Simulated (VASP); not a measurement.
Set up this calculation in VASP 6.6.1, as the native input.

* Task: single point
* Functional: PBEsol
* Potentials or basis: VASP PAW PBE potentials, release 64 (Zn, Sn_d, P)
* Cutoff: 500 eV
* k mesh: 8 × 8 × 8
* Occupations: gaussian, width 0.05 eV
* Spin: no spin polarisation
* Dipole correction: no
* Further INCAR settings: ALGO = Normal; EDIFF = 1e-06; NBANDS = 46

The structure of ZnSnP2 lies in POSCAR:

```
ZnSnP2
1.0
   -2.8808500000      2.8808500000      5.3587000000
    2.8808500000     -2.8808500000      5.3587000000
    2.8808500000      2.8808500000     -5.3587000000
Zn Sn P
2 2 4
Direct
    0.7500000000      0.2500000000      0.5000000000
    0.0000000000      0.0000000000      0.0000000000
    0.2500000000      0.7500000000      0.5000000000
    0.5000000000      0.5000000000      0.0000000000
    0.3750000000      0.3504879709      0.4754879709
    0.6495120291      0.1250000000      0.0245120291
    0.1004879709      0.6250000000      0.9754879709
    0.8750000000      0.8995120291      0.5245120291
```

One way to write it, as run:

INCAR

```
ALGO = Normal ; EDIFF = 1E-6
ENCUT = 500 ; GGA = PS
GGA_COMPAT = F ; ISIF = 2
ISMEAR = 0 ; LASPH = T
LCHARG = T ; LELF = T
LREAL = F ; LVHAR = T
LWAVE = F ; NBANDS = 46
NELM = 120 ; PREC = Accurate
SIGMA = 0.05
```

KPOINTS

```
k-points
0
Gamma
  8 8 8
```

Potentials or basis: VASP PAW PBE potentials, release 64 (Zn, Sn_d, P).

Launch:

```sh
$ cat potpaw_PBE.64/Zn/POTCAR potpaw_PBE.64/Sn_d/POTCAR potpaw_PBE.64/P/POTCAR > POTCAR
$ mpirun -np 1 vasp_std > vasp.out
```

Results of the run:

- Pressure: 0.1 GPa
- Largest force: 0.138 eV/Å
- Band gap on the k mesh: 0.59 eV

Caveat: semilocal functionals underestimate gaps, and a narrow one can read as zero; the PAW data sets were made with another functional, which shifts forces and pressure a little; spin-orbit coupling is left out, which moves the levels of the heavy elements.

It took 15 min on 1 thread of Oxide Virtual Turin-like Processor (shared host), peak memory 0.57 GiB.
